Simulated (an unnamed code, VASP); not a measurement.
# One calculation of SiNi, two programs

```
CELL_PARAMETERS angstrom
2.94277 0.00000 0.00000
0.00000 3.28033 0.00000
0.00000 0.00000 4.67745
ATOMIC_POSITIONS crystal
Ni 0.50000 0.50000 0.34250
Ni 0.00000 0.00000 0.65750
Si 0.50000 0.50000 0.84314
Si 0.00000 0.00000 0.15686
```

Alike in both runs: functional BLYP; k mesh 9 × 8 × 6; occupations fermi-dirac, width 0.05 eV; collinear spin.

|  | VASP | unnamed code |
| --- | --- | --- |
| version | VASP 6.6.1 | unnamed code |
| potentials or method | VASP PAW PBE potentials, release 64 (Ni_sv_GW, Si) | unnamed-code PAW |
| plane-wave cutoff (eV) | 690 | 420 |
| valence electrons in the cell | 44 | 44 |
| task | single point | band structure |

```tsv
	VASP	unnamed code	unnamed code less VASP
gap on the k mesh at the Fermi level (eV)	none	none	-
pressure (GPa)	15.4	15.6	+0.14
traceless stress, the component that is largest in VASP (GPa)	-2.45	-2.61	-0.163
rms of the force components (eV/Å)	0.068	0.080	+0.0114
net moment per atom (μB)	0.00	0.00	0.000
```

VASP's potentials were made for PBE, not for BLYP. Atom by atom the forces differ by 0.014 eV/Å (rms over components). A gap of «none» marks a metal or a gap that the smearing closes.

Time and hardware:

|  | VASP | unnamed code |
| --- | --- | --- |
| wall time | not given | 22 s |
| run on | 1 core | 2 threads |
| processor | Intel Xeon Platinum 8488C (Sapphire Rapids) | Arm Neoverse V1 |
| launch command | `mpirun -np 1 vasp_std > vasp.out` | `dft run input.yaml --threads 2 --pin off --max-ram 5632MiB --backend cpu --events-out ev --progress --plain --runs-dir out` |

Each time is that of a single run on a host shared with other jobs, which can slow it. A time includes anything else that the run computed. The unnamed code was a development build.
